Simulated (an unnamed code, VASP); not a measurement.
# BAs in VASP and in the unnamed code

Contents of INCAR:

```
PREC = Accurate
ENCUT = 420
EDIFF = 1E-6
ISMEAR = 0
SIGMA = 0.04
LREAL = F
LASPH = T
NELM = 120
ALGO = Normal
ISIF = 2
LWAVE = F
LCHARG = T
LDIPOL = T
IDIPOL = 3
DIPOL = 0.5 0.5 0.673
GGA = PE
LELF = T
LVHAR = T
LVACPOTAV = T
NBANDS = 26
GGA_COMPAT = F
NELMDL = -8
```

File KPOINTS:

```
Automatic mesh
0
Gamma
  6 6 1
```

The input POSCAR:

```
BAs
1.0
    0.0000000000      6.8678851051      0.0000000000
   -5.9477629713     -3.4339425525      0.0000000000
    0.0000000000      0.0000000000     21.3800000000
B As
4 4
Direct
    0.1666666667      0.3333333333      0.6732869463
    0.1667477800      0.8333853595      0.6732870886
    0.6667112364      0.3333411652      0.6733556945
    0.6667192509      0.8333047625      0.6732870614
    0.3333967019      0.1666719346      0.6730669780
    0.3333780915      0.6666745601      0.6729373411
    0.8333803936      0.1666958321      0.6730657980
    0.8333567383      0.6666556436      0.6730675617
```

Input for the unnamed code:

```yaml
crystal:
  lattice:
    - [0.0, 6.8678851051, 0.0]
    - [-5.9477629713, -3.4339425525, 0.0]
    - [0.0, 0.0, 21.38]
  atoms:
    - { symbol: B, position: [0.1666666667, 0.3333333333, 0.6732869463] }
    - { symbol: B, position: [0.16674778, 0.8333853595, 0.6732870886] }
    - { symbol: B, position: [0.6667112364, 0.3333411652, 0.6733556945] }
    - { symbol: B, position: [0.6667192509, 0.8333047625, 0.6732870614] }
    - { symbol: As, position: [0.3333967019, 0.1666719346, 0.673066978] }
    - { symbol: As, position: [0.3333780915, 0.6666745601, 0.6729373411] }
    - { symbol: As, position: [0.8333803936, 0.1666958321, 0.673065798] }
    - { symbol: As, position: [0.8333567383, 0.6666556436, 0.6730675617] }
basis:
  ecutwfc: 420
kpoints:
  mp_grid: { grid: [6, 6, 1] }
hamiltonian:
  xc: pbe
  pseudopotentials: { kind: paw, paw: { folder: soft_1 } }
scf:
  occupations: { method: gaussian, width: 0.04 }
  n_extra_bands: 8
  max_iter: 160
output:
  forces: true
  eigenvalues: true
  write_density: true
  write_potential: true
  elf: true
  volumetric_format: npy
efield:
  axis: 3
  dipole_correction: true
```

Alike in both runs: task single point; functional PBE; k mesh 6 × 6 × 1; occupations gaussian, width 0.04 eV; no spin polarisation.

```csv
,VASP,unnamed code
version,VASP 6.6.1,unnamed code
potentials or method,"VASP PAW PBE potentials, release 64 (B, As)","scalar-relativistic, plane waves, PAW"
plane-wave cutoff (eV),420,420
valence electrons in the cell,32,72
```

The unnamed code gave:

| Quantity | Value |
| --- | --- |
| gap on the k mesh at the Fermi level (eV) | 0.79 |
| least direct gap on the mesh (eV) | 0.79 |
| rms of the force components (eV/Å) | 0.006 |

Task: What did VASP give for the same quantities?

Result: gap on the k mesh at the Fermi level (eV): 0.78; least direct gap on the mesh (eV): 0.78; rms of the force components (eV/Å): 0.005.

Atom by atom the forces differ by 0.000 eV/Å (rms over components). VASP's potentials hold 32 valence electrons a cell and the unnamed code's 72, so a difference there can come from the potentials and not from the codes. The unnamed code's warnings: structure snapped to symmetry, xc potential rough in thin density.

How long it took:

- unnamed code: 20 s of wall time on 4 threads of an Intel Xeon at 2.5 GHz (Skylake/Cascade Lake), started by `dft run input.yaml --threads 4 --pin off --max-ram 11264MiB --backend cpu --events-out ev --progress --plain --runs-dir out`.

Each time is that of a single run on a host shared with other jobs, which can slow it. A time includes anything else that the run computed. The unnamed code was a development build.
